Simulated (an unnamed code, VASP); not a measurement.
**One calculation of CuRu2, two programs**

```xyz
6
Lattice="0.0000 3.5451 3.5451 3.5451 0.0000 3.5451 3.5451 3.5451 0.0000" Properties=species:S:1:pos:R:3 pbc="T T T"
Cu    3.5451    3.5451    3.5451
Cu    5.3177    5.3177    5.3177
Ru    0.8863    0.8863    0.8863
Ru    0.8863    2.6589    2.6589
Ru    2.6589    0.8863    2.6589
Ru    2.6589    2.6589    0.8863
```

Change from the starting cell: species swapped into the CeAl2 type (Fd-3m, No. 227).

Alike in both runs: functional PBE; k mesh 4 × 4 × 4; occupations gaussian, width 0.1 eV; no spin polarisation.

The unnamed code relaxed the structure, and its values are those at the end. VASP's run is a single point on that final structure, the one shown.

```csv
,VASP,unnamed code
version,VASP 6.6.1,unnamed code
potentials or method,"VASP PAW PBE potentials, release 64 (Cu, Ru_pv)","scalar-relativistic, plane waves, PAW"
plane-wave cutoff (eV),520,420
valence electrons in the cell,78,102
```

|  | VASP | unnamed code | unnamed code less VASP |
| --- | --- | --- | --- |
| gap on the k mesh at the Fermi level (eV) | none | none | - |
| pressure (GPa) | 0.3 | 0.0 | -0.29 |

A gap of «none» marks a metal or a gap that the smearing closes. VASP's potentials hold 78 valence electrons a cell and the unnamed code's 102, so a difference there can come from the potentials and not from the codes.

The k mesh is coarse, so the values compare programs but aren't converged.

Time and hardware:

|  | unnamed code | VASP |
| --- | --- | --- |
| wall time | 12 s | not given |
| run on | 1 thread | 1 core |
| processor | Arm Neoverse V2 | Intel Xeon 6975P-C (Granite Rapids) |
| launch command | `dft run input.yaml --threads 1 --pin off --max-ram 2560MiB --backend cpu --events-out ev --progress --plain --runs-dir out` | `mpirun -np 1 vasp_std > vasp.out` |

Each run was timed once on a shared host, so it is rough. The unnamed code's time covers its whole relaxation, of 5 steps. The unnamed code was a development build. These times show the scale of the cost.
